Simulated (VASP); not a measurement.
Input of a VASP 6.6.1 run:

INCAR

```
PREC     = Accurate       # precision mode
ENCUT    = 500            # plane-wave cutoff, eV
EDIFF    = 1E-6           # SCF threshold, eV
ISMEAR   = 0              # smearing method
SIGMA    = 0.1            # smearing width, eV
LREAL    = False          # projectors in reciprocal space
LASPH    = True           # aspherical terms in the spheres
NELM     = 120            # most SCF steps
ALGO     = Normal         # electronic algorithm
ISIF     = 2              # what is computed and relaxed
LWAVE    = False          # write WAVECAR
LCHARG   = False          # write CHGCAR
GGA      = PE             # functional
NBANDS   = 40             # bands
GGA_COMPAT= False
```

KPOINTS

```
regular mesh
0
Gamma
  3 3 3
```

POSCAR

```
Tl3B2As3
1.0
    4.1393478027      2.3898535682      3.8818137704
   -4.1393478027      2.3898535682      3.8818137704
    0.0000000000     -4.7797071363      3.8818137704
Tl B As
3 2 3
Direct
    0.1781317300      0.5000000000      0.8218682700
    0.8218682700      0.1781317300      0.5000000000
    0.5000000000      0.8218682700      0.1781317300
    0.9262191184      0.9262191184      0.9262191184
    0.0737808816      0.0737808816      0.0737808816
    0.2317227465      0.0000000000      0.7682772535
    0.7682772535      0.2317227465      0.0000000000
    0.0000000000      0.7682772535      0.2317227465
```

Potentials or basis: VASP PAW PBE potentials, release 64 (Tl_d, B, As).

The run is started by

```bash
$ cat potpaw_PBE.64/Tl_d/POTCAR potpaw_PBE.64/B/POTCAR potpaw_PBE.64/As/POTCAR > POTCAR
$ mpirun -np 1 vasp_std > vasp.out
```

Task: Estimate the band gap on the k mesh.

Result: Zero (bands 30 and 31 overlap by 0.21 eV).

Task: Predict the pressure.

Result: 0.7 GPa.

Task: What does it give for the largest force?

Result: 0.205 eV/Å.

Stress tensor (GPa, compression positive):
```
0.72 0.00 0.00
0.00 0.72 0.00
0.00 0.00 0.55
```

Caveat: spin-orbit coupling is left out, which moves the levels of the heavy elements.

Time and hardware: the PBE single point behind this (8 atoms in its input) took 56 s of wall time on one MPI rank of Intel Xeon (Emerald Rapids). The host was shared with other jobs, which can slow a run.
